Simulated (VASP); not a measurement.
## CdSe: single point with LDA

CdSe:

```
Cd Se
1.0
     4.22708    0.00000    0.00000
    -2.11354    3.66076    0.00000
     0.00000    0.00000    7.04520
Cd Se
2 2
Direct
  0.33333 0.66667 0.00243
  0.66667 0.33333 0.50243
  0.33333 0.66667 0.37357
  0.66667 0.33333 0.87357
```

This cell differs from its parent crystal: strained cell.

| Property | Result |
| --- | --- |
| Program | VASP 6.6.1 |
| Task | single point |
| Functional | LDA |
| Potentials or basis | VASP PAW LDA potentials, release 64 (Cd, Se) |
| Cutoff | 500 eV |
| k mesh | 9 × 9 × 4 |
| Occupations | gaussian, width 0.02 eV |
| Spin | no spin polarisation |

```json
{
  "Pressure": "0.2 GPa",
  "Largest force": "0.004 eV/Å",
  "Band gap on the k mesh": "0.44 eV"
}
```

Forces on the atoms (eV/Å):
```
Cd   0.000  0.000  0.004
Cd   0.000  0.000  0.004
Se   0.000  0.000 -0.004
Se   0.000  0.000 -0.004
```

Stress tensor (GPa, compression positive):
```
 0.48  0.00  0.00
 0.00  0.48  0.00
 0.00  0.00 -0.50
```

Levels at points of the mesh, in eV from the valence-band top:
```tsv
k point	band 16	band 17	band 18	band 19	band 20	band 21
(0.00, 0.00, 0.00)	-0.15	0.00	0.00	0.44	2.16	5.78
(0.00, 0.00, 0.50)	-0.42	-0.42	-0.42	2.26	2.26	5.65
```

Wall time 2 min on 1 thread of Intel Xeon 8259CL, with other jobs on the host, peak memory 0.2 GiB.

Caveat: the cell differs from its parent crystal (strained cell); semilocal functionals underestimate gaps, and a narrow one can read as zero.
